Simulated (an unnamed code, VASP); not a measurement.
**Two plane-wave programs on Ge3N4**

Contents of POSCAR:

```
Ge3N4
1.0
    8.0439274434      0.0000000000      0.0000000000
   -4.0219637217      6.9662455122      0.0000000000
    0.0000000000      0.0000000000      3.0184549492
Ge N
6 8
Direct
    0.8291663795      0.2364454376      0.7500000000
    0.5927209419      0.8291663795      0.2500000000
    0.2364454376      0.4072790581      0.2500000000
    0.7635545624      0.5927209419      0.7500000000
    0.4072790581      0.1708336205      0.7500000000
    0.1708336205      0.7635545624      0.2500000000
    0.6666666667      0.3333333333      0.7500000000
    0.3333333333      0.6666666667      0.2500000000
    0.6695759176      0.9747423338      0.7500000000
    0.6948335838      0.6695759176      0.2500000000
    0.9747423338      0.3051664162      0.2500000000
    0.0252576662      0.6948335838      0.7500000000
    0.3304240824      0.0252576662      0.2500000000
    0.3051664162      0.3304240824      0.7500000000
```

The input INCAR.step1:

```
SYSTEM = Ge3N4
ALGO = Normal
EDIFF = 1E-5
ENCUT = 660
GGA = PE
GGA_COMPAT = .False.
ISMEAR = 0
KPAR = 4
LASPH = .True.
LCHARG = .False.
LREAL = .False.
LWAVE = .True.
NBANDS = 75
NELM = 120
PREC = Accurate
SIGMA = 0.01
```

Contents of INCAR.step2:

```
SYSTEM = Ge3N4
ALGO = Normal
EDIFF = 1E-6
ENCUT = 660
GGA_COMPAT = .False.
ISIF = 2
ISMEAR = 0
ISTART = 1
KPAR = 4
LASPH = .True.
LCHARG = .False.
LMIXTAU = .True.
LREAL = .False.
LWAVE = .False.
METAGGA = R2SCAN
NBANDS = 75
NELM = 120
PREC = Accurate
SIGMA = 0.01
```

KPOINTS

```
k-points
0
Gamma
  6 6 8
  0 0 0
```

Input for the unnamed code:

```yaml
crystal:
  lattice:
    - [8.0439274434, 0.0, 0.0]
    - [-4.0219637217, 6.9662455122, 0.0]
    - [0.0, 0.0, 3.0184549492]
  atoms:
    - { symbol: Ge, position: [0.8291663795, 0.2364454376, 0.75] }
    - { symbol: Ge, position: [0.5927209419, 0.8291663795, 0.25] }
    - { symbol: Ge, position: [0.2364454376, 0.4072790581, 0.25] }
    - { symbol: Ge, position: [0.7635545624, 0.5927209419, 0.75] }
    - { symbol: Ge, position: [0.4072790581, 0.1708336205, 0.75] }
    - { symbol: Ge, position: [0.1708336205, 0.7635545624, 0.25] }
    - { symbol: "N", position: [0.6666666667, 0.3333333333, 0.75] }
    - { symbol: "N", position: [0.3333333333, 0.6666666667, 0.25] }
    - { symbol: "N", position: [0.6695759176, 0.9747423338, 0.75] }
    - { symbol: "N", position: [0.6948335838, 0.6695759176, 0.25] }
    - { symbol: "N", position: [0.9747423338, 0.3051664162, 0.25] }
    - { symbol: "N", position: [0.0252576662, 0.6948335838, 0.75] }
    - { symbol: "N", position: [0.3304240824, 0.0252576662, 0.25] }
    - { symbol: "N", position: [0.3051664162, 0.3304240824, 0.75] }
kpoints:
  mp_grid: { grid: [6, 6, 8] }
  band_path:
    path:
      - [0.0, 0.0, 0.0]
      - [0.5, 0.0, 0.0]
      - [0.3333333333, 0.3333333333, 0.0]
      - [0.0, 0.0, 0.5]
      - [0.5, 0.0, 0.5]
      - [0.3333333333, 0.3333333333, 0.5]
    npoints: 1
hamiltonian:
  xc: r2scan
scf:
  occupations: { method: fixed }
  n_extra_bands: 7
output:
  forces: true
  stress: true
  eigenvalues: true
```

Change from the starting cell: uniaxial_z strain -2.0%.

Alike in both runs: task single point; functional r2SCAN; k mesh 6 × 6 × 8; no spin polarisation.

|  | VASP | unnamed code |
| --- | --- | --- |
| version | VASP 6.6.1 | unnamed code |
| potentials or method | VASP PAW PBE potentials, release 64 (Ge_d, N) | plane waves, PAW |
| plane-wave cutoff (eV) | 660 | 500 |
| occupations | gaussian, width 0.01 eV | fixed |
| valence electrons in the cell | 124 | 124 |

|  | VASP | unnamed code | unnamed code less VASP |
| --- | --- | --- | --- |
| gap on the k mesh at the Fermi level (eV) | 2.78 | 2.81 | +0.028 |
| pressure (GPa) | 5.1 | 4.4 | -0.70 |
| traceless stress, the component that is largest in VASP (GPa) | 4.88 | 4.82 | -0.064 |
| rms of the force components (eV/Å) | 0.005 | 0.001 | -0.0044 |

VASP's potentials were made for PBE, not for r2SCAN. Atom by atom the forces differ by 0.005 eV/Å (rms over components).

Cost of the runs:

- unnamed code: 8.5 s of wall time on 1 NVIDIA H100 GPU, with 2 threads of an AMD EPYC 7R13 (Zen 3).

Each time is that of a single run on a host shared with other jobs, which can slow it. A time includes anything else that the run computed. The unnamed code was a development build.
